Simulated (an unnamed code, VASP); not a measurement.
# NaP3 in VASP and in the unnamed code

The input INCAR:

```
SYSTEM = NaP3
PREC     = Accurate       ! precision mode
ENCUT    = 520            ! plane-wave cutoff, eV
EDIFF    = 1E-7           ! SCF threshold, eV
ISMEAR   = 0              ! smearing method
SIGMA    = 0.1            ! smearing width, eV
LREAL    = .False.        ! projectors in reciprocal space
LASPH    = .True.         ! aspherical terms in the spheres
NELM     = 60             ! most SCF steps
ALGO     = Normal         ! electronic algorithm
ISIF     = 2              ! what is computed and relaxed
LWAVE    = .False.        ! write WAVECAR
LCHARG   = .True.         ! write CHGCAR
GGA      = PE             ! functional
LELF     = .True.         ! ELF
LVHAR    = .True.       
NBANDS   = 32             ! bands
```

File KPOINTS:

```
Automatic mesh
0
Gamma
  3 3 6
  0 0 0
```

File POSCAR:

```
NaP3
1.0
    6.2316398400      0.0000000000      0.0000000000
   -3.1158199200      5.3967584100      0.0000000000
    0.0000000000      0.0000000000      3.6608230200
Na P
2 6
Direct
    0.6666666700      0.3333333300      0.5000000000
    0.3333333300      0.6666666700      0.5000000000
    0.6666666700      0.6666666700      0.1209836300
    0.3333333300      0.0000000000      0.1209836300
    0.0000000000      0.3333333300      0.1209836300
    0.0000000000      0.6666666700      0.8790163700
    0.6666666700      0.0000000000      0.8790163700
    0.3333333300      0.3333333300      0.8790163700
```

Input for the unnamed code:

```yaml
crystal:
  lattice:
    - [6.23163984, 0.0, 0.0]
    - [-3.11581992, 5.39675841, 0.0]
    - [0.0, 0.0, 3.66082302]
  atoms:
    - { symbol: Na, position: [0.66666667, 0.33333333, 0.5] }
    - { symbol: Na, position: [0.33333333, 0.66666667, 0.5] }
    - { symbol: P, position: [0.66666667, 0.66666667, 0.12098363] }
    - { symbol: P, position: [0.33333333, 0.0, 0.12098363] }
    - { symbol: P, position: [0.0, 0.33333333, 0.12098363] }
    - { symbol: P, position: [0.0, 0.66666667, 0.87901637] }
    - { symbol: P, position: [0.66666667, 0.0, 0.87901637] }
    - { symbol: P, position: [0.33333333, 0.33333333, 0.87901637] }
basis:
  ecutwfc: 420
kpoints:
  mp_grid: { grid: [3, 3, 6] }
hamiltonian:
  xc: pbe
scf:
  occupations: { method: gaussian, width: 0.1 }
  lower_state_search: "off"
output:
  forces: true
  stress: true
  eigenvalues: true
```

Alike in both runs: task single point; functional PBE; k mesh 3 × 3 × 6; occupations gaussian, width 0.1 eV; no spin polarisation.

|  | VASP | unnamed code |
| --- | --- | --- |
| version | VASP 6.6.1 | unnamed code |
| potentials or method | VASP PAW PBE potentials, release 64 (Na_pv, P) | scalar-relativistic, plane waves, PAW |
| plane-wave cutoff (eV) | 520 | 420 |
| valence electrons in the cell | 44 | 48 |

The unnamed code gave:

- gap on the k mesh at the Fermi level (eV): none
- pressure (GPa): 20.5
- traceless stress, the component that is largest in VASP (GPa): 8.97
- rms of the force components (eV/Å): 0.564

Problem. What did VASP give for the same quantities?

Solution. gap on the k mesh at the Fermi level (eV): none; pressure (GPa): 20.4; traceless stress, the component that is largest in VASP (GPa): 9.11; rms of the force components (eV/Å): 0.570.

Atom by atom the forces differ by 0.020 eV/Å (rms over components). A gap of «none» marks a metal or a gap that the smearing closes. VASP's potentials hold 44 valence electrons a cell and the unnamed code's 48, so a difference there can come from the potentials and not from the codes.

The k mesh is coarse, so the values compare programs but aren't converged.

Run times:

|  | VASP | unnamed code |
| --- | --- | --- |
| wall time | not given | 3.1 s |
| run on | 1 core | 1 thread |
| processor | virtual AMD Turin | Arm Neoverse V2 |
| launch command | `mpirun -np 1 vasp_std > vasp.out` | `dft run input.yaml --threads 1 --pin off --max-ram 2560MiB --backend cpu --events-out ev --progress --plain --runs-dir out` |

Each run was timed once on a host shared with other jobs, which can slow it. A run may also have computed things that aren't shown. The unnamed code was a development build.
